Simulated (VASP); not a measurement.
# MnO2 (P-3m1) in VASP: settings compared, part 2 of 3

VASP 6.6.1.

### Step 4. Single point, PBEsol, collinear spin, ferromagnetic start

This run uses another cell than the first one, of 10.19 Å³/atom.

INCAR reads:

```
SYSTEM = MnO2
ALGO = Normal
EDIFF = 1E-6
ENCUT = 700
GGA = PS
GGA_COMPAT = .False.
ISIF = 2
ISMEAR = -1
ISPIN = 2
LASPH = .True.
LCHARG = .False.
LMAXMIX = 4
LORBIT = 11
LREAL = .False.
LWAVE = .False.
MAGMOM = 4 0 0
NBANDS = 24
NELM = 200
PREC = Accurate
SIGMA = 0.05
```

KPOINTS reads:

```
k-points
0
Gamma
  11 11 6
  0 0 0
```

POSCAR reads:

```
MnO2
1.0
    2.7982643040      0.0000000000      0.0000000000
   -1.3991321520      2.4233679738      0.0000000000
    0.0000000000      0.0000000000      4.5074421091
Mn O
1 2
Direct
    0.0000000000      0.0000000000      0.5000000000
    0.3333333333      0.6666666667      0.7062925700
    0.6666666667      0.3333333333      0.2937074300
```

Potentials or basis: VASP PAW PBE potentials, release 64 (Mn_sv, O).

Started as:

```
> cat potpaw_PBE.64/Mn_sv/POTCAR potpaw_PBE.64/O/POTCAR > POTCAR
> mpirun -np 1 vasp_std > vasp.out
```

OUTCAR:

```text
SYSTEM = MnO2
   EDIFF = 1E-6
   ENCUT = 700
   GGA = PS
   ISIF = 2
   ISMEAR = -1
   ISPIN = 2
   LASPH = .True.
   LORBIT = 11
   LREAL = .False.
   NELM = 200
   PREC = Accurate

 ion  position               nearest neighbor table
   1  0.000  0.000  0.500-   2 1.86   3 1.86   3 1.86   2 1.86   3 1.86   2 1.86
   2  0.333  0.667  0.706-   1 1.86   1 1.86   1 1.86
   3  0.667  0.333  0.294-   1 1.86   1 1.86   1 1.86

  LATTYP: Found a hexagonal cell.
 ALAT       =     2.7982643040
 C/A-ratio  =     1.6107992739

  Lattice vectors:

 A1 = (   2.7982643040,   0.0000000000,   0.0000000000)
 A2 = (  -1.3991321520,   2.4233679738,   0.0000000000)
 A3 = (   0.0000000000,   0.0000000000,   4.5074421091)

Analysis of symmetry for initial positions (statically):
=====================================================================
 Subroutine PRICEL returns:
 Original cell was already a primitive cell.

 Routine SETGRP: Setting up the symmetry group for a
 hexagonal supercell.

 Subroutine GETGRP returns: Found 12 space group operations
 (whereof 12 operations were pure point group operations)
 out of a pool of 24 trial point group operations.

The static configuration has the point symmetry D_3d.

Analysis of symmetry for dynamics (positions and initial velocities):
=====================================================================
 Subroutine PRICEL returns:
 Original cell was already a primitive cell.

 Routine SETGRP: Setting up the symmetry group for a
 hexagonal supercell.

 Subroutine GETGRP returns: Found 12 space group operations
 (whereof 12 operations were pure point group operations)
 out of a pool of 24 trial point group operations.

The dynamic configuration has the point symmetry D_3d.

Analysis of structural, dynamic, and magnetic symmetry:
=====================================================================
 Subroutine PRICEL returns:
 Original cell was already a primitive cell.

 Routine SETGRP: Setting up the symmetry group for a
 hexagonal supercell.

 Subroutine GETGRP returns: Found 12 space group operations
 (whereof 12 operations were pure point group operations)
 out of a pool of 24 trial point group operations.

The overall configuration has the point symmetry D_3d.

 Subroutine INISYM returns: Found 12 space group operations
 (whereof 12 operations are pure point group operations),
 and found     1 'primitive' translations

----------------------------------------------------------------------------------------

                                     Primitive cell

  volume of cell :      30.5660

  direct lattice vectors                    reciprocal lattice vectors
     2.798264304  0.000000000  0.000000000     0.357364384  0.206324423  0.000000000
    -1.399132152  2.423367974  0.000000000     0.000000000  0.412648847  0.000000000
     0.000000000  0.000000000  4.507442109     0.000000000  0.000000000  0.221855317

  length of vectors
     2.798264304  2.798264304  4.507442109     0.412648847  0.412648847  0.221855317

  position of ions in fractional coordinates (direct lattice)
     0.000000000  0.000000000  0.500000000
     0.333333333  0.666666667  0.706292570
     0.666666667  0.333333333  0.293707430

  ion indices of the primitive-cell ions
   primitive index   ion index
[... 70 lines left out ...]
   LNONCOLLINEAR =      F non collinear calculations
   LSORBIT =      F    spin-orbit coupling
   LASPH  =      T    aspherical Exc in radial PAW
   ENCUT  =  700.0 eV  51.45 Ry    7.17 a.u.   6.04  6.04  9.72*2*pi/ulx,y,z
   NELM   =    200;   NELMIN=  2; NELMDL= -5     # of ELM steps
   EDIFF  = 0.1E-05   stopping-criterion for ELM
   LREAL  =      F    real-space projection
   EDIFFG = 0.1E-04   stopping-criterion for IOM
   NSW    =      0    number of steps for IOM
   IBRION =     -1    ionic relax: 0-MD 1-quasi-New 2-CG
   NFREE  =      0    steps in history (QN), initial steepest desc. (CG)
   ISIF   =      2    stress and relaxation
   ISYM   =      2    0-nonsym 1-usesym 2-fastsym
   POTIM  = 0.5000    time-step for ionic-motion
   TEBEG  =    0.0;   TEEND  =   0.0 temperature during run
   PSTRESS=    0.0 pullay stress
   NELECT =      27.0000    total number of electrons
   NUPDOWN=      -1.0000    fix difference up-down
   EMIN   =  10.00;   EMAX   =-10.00  energy-range for DOS
   EFERMI =   0.00;   METHOD = LEGACY
   ISMEAR =    -1;   SIGMA  =   0.05  broadening in eV -4-tet -1-fermi 0-gaus
   EFERMI_NEDOS =   21; number of points for ismear=-14 and -15
   IALGO  =     38    algorithm
   IMIX   =      4    mixing-type and parameters
     AMIX     =   0.40;   BMIX     =  1.00
     AMIX_MAG =   1.60;   BMIX_MAG =  1.00
  volume/ion in A,a.u.               =      10.19        68.76
  Fermi-wavevector in a.u.,A,eV,Ry     =   1.570785  2.968353 33.570534  2.467365
  Thomas-Fermi vector in A             =   2.672466
   LORBIT       =     11    0 simple, 1 ext, 2 COOP (PROOUT), +10 PAW based schemes
   GGA     = PS    functional components
   LHFCALC =     F    Hartree Fock is set to
   AEXX    =    0.0000 exact exchange contribution
   IVDW    =     0    specifies the selected vdW correction
   LEPSILON=     F    determine dielectric tensor
   LRPA    =     F    only Hartree local field effects (RPA)
 spin polarized calculation
  energy-cutoff  :      700.00
  volume of cell :       30.57
 maximum number of plane-waves:      1308
   NGX = 13   NGY = 13   NGZ = 19

 number of electron      26.9999996 magnetization       2.9996686

 Free energy of the ion-electron system (eV)
  ---------------------------------------------------
  ext. energy  EPLUGINS =         0.00000000
  ---------------------------------------------------
  free energy    TOTEN  =       -25.20524274 eV

  energy without entropy =      -25.20512892  energy(sigma->0) =      -25.20518583

 E-fermi :   5.5299     XC(G=0): -11.4403

 val. band max:        5.2815179963   @ k =   0.0909   0.0000   0.5000
 cond. band min:       5.7568128287   @ k =   0.0000   0.0000   0.5000
 fundamental gap:      0.4752948325
 Fermi energy:         5.5299346047

 spin component 1

 k-point     1 :       0.0000    0.0000    0.0000
  band No.  band energies     occupation
      1     -76.2409      1.00000
      2     -45.0128      1.00000
      3     -45.0128      1.00000
      4     -45.0103      1.00000
      5     -15.0649      1.00000
      6     -12.4206      1.00000
[... 637 lines left out ...]
     23      24.6061      0.00000
     24      26.5533      0.00000

 [... further k-points ...]

 spin component 2

 k-point     1 :       0.0000    0.0000    0.0000
  band No.  band energies     occupation
      1     -73.1399      1.00000
      2     -42.0314      1.00000
      3     -42.0314      1.00000
      4     -41.8790      1.00000
      5     -14.8370      1.00000
      6     -12.2382      1.00000
[... 637 lines left out ...]
     23      25.1725      0.00000
     24      27.2436      0.00000

 [... further k-points ...]

------------------------ aborting loop because EDIFF is reached ----------------------------------------

  FORCE on cell =-STRESS in cart. coord.  units (eV):
  Direction    XX          YY          ZZ          XY          YZ          ZX
  --------------------------------------------------------------------------------------
  -------------------------------------------------------------------------------------
  Total        2.4274671      2.4274671      1.6746451     -0.0000000     -0.0000000      0.0000000
  in kB      127.2405909    127.2405909     87.7799085     -0.0000000     -0.0000000      0.0000000
  external PRESSURE =     114.0870301 kB  Pullay stress =       0.0000000 kB

 VOLUME and BASIS-vectors are now :
 -----------------------------------------------------------------------------
  energy-cutoff  :      700.00
  volume of cell :       30.57
      direct lattice vectors                 reciprocal lattice vectors
     2.798264304  0.000000000  0.000000000     0.357364384  0.206324423  0.000000000
    -1.399132152  2.423367974  0.000000000     0.000000000  0.412648847  0.000000000
     0.000000000  0.000000000  4.507442109     0.000000000  0.000000000  0.221855317

 POSITION                                       TOTAL-FORCE (eV/Angst)
 -----------------------------------------------------------------------------------
      0.00000      0.00000      2.25372        -0.000000      0.000000      0.000000
     -0.00000      1.61558      3.18357        -0.000000      0.000000      0.791913
      1.39913      0.80779      1.32387         0.000000     -0.000000     -0.791913
 -----------------------------------------------------------------------------------
    total drift:                               -0.000000      0.000000      0.000000

  FREE ENERGIE OF THE ION-ELECTRON SYSTEM (eV)
  ---------------------------------------------------
  free  energy   TOTEN  =       -25.2052427408 eV

  energy  without entropy=      -25.2051289183  energy(sigma->0) =      -25.20518583

 total charge

# of ion       s       p       d       tot
------------------------------------------
    1        2.223   6.132   4.504  12.858
    2        1.574   3.442   0.000   5.016
    3        1.574   3.442   0.000   5.016
--------------------------------------------------
tot          5.371  13.016   4.504  22.891

 magnetization (x)

# of ion       s       p       d       tot
------------------------------------------
    1        0.024   0.019   2.629   2.672
    2        0.004   0.064   0.000   0.068
    3        0.004   0.064   0.000   0.068
--------------------------------------------------
tot          0.032   0.147   2.629   2.808
```

stdout:

```text
POSCAR found type information on POSCAR MnO
 POSCAR found :  2 types and       3 ions
 scaLAPACK will be used
 -----------------------------------------------------------------------------
|                                                                             |
|                                                                             |
|     You enforced a specific xc type in the INCAR file but a different       |
|     I HOPE YOU KNOW WHAT YOU ARE DOING!                                     |
|                                                                             |
 -----------------------------------------------------------------------------

 LDA part: xc-table for (Slater+PW92), standard interpolation
 POSCAR, INCAR and KPOINTS ok, starting setup
 FFT: planning ... GRIDC
 FFT: planning ... GRID_SOFT
 FFT: planning ... GRID
 WAVECAR not read
 entering main loop
```

It took 6.6 min on 1 thread of AMD EPYC 7R43 (Zen 3), shared host; peak memory 0.23 GiB.

Results:

```yaml
Free_energy: -25.2052 eV
Pressure: 11.4 GPa
Largest_force: 0.792 eV/Å
Band_gap_on_the_k_mesh: 0.48 eV (least direct gap 0.51 eV)
Net_moment: 3.00 μB per cell
Site_moments: Mn +2.67; O +0.07 μB
Valence_electrons_inside_the_program's_atomic_spheres: Mn 12.86; O 5.02
```

Forces in eV/Å, atoms in the order of the input:
```
Mn   0.000  0.000  0.000
O    0.000  0.000  0.792
O    0.000  0.000 -0.792
```

Levels at points of the mesh, in eV from the valence-band top:
Spin up:
```csv
k point,band 11,band 12,band 13,band 14,band 15,band 16,band 17,band 18,band 19,band 20
"(0.00, 0.00, 0.00)",-2.59,-1.77,-1.77,-1.57,-0.40,2.97,2.97,7.21,10.29,15.09
"(0.00, 0.00, 0.50)",-2.59,-2.59,-1.82,-1.82,-0.04,3.03,3.03,9.21,9.78,13.30
```
Spin down:
```csv
k point,band 8,band 9,band 10,band 11,band 12,band 13,band 14,band 15,band 16,band 17
"(0.00, 0.00, 0.00)",-5.71,-5.71,-1.64,-1.64,-1.33,0.48,0.48,2.31,4.33,4.33
"(0.00, 0.00, 0.50)",-5.69,-5.15,-2.83,-1.69,-1.69,0.48,0.48,2.48,4.39,4.39
```

Caveat: the cell stands under pressure; the PAW data sets were made with another functional, which shifts forces and pressure a little; a cell with one magnetic atom can't hold antiferromagnetic order, which such compounds often take.

[end of part 2 of 3]
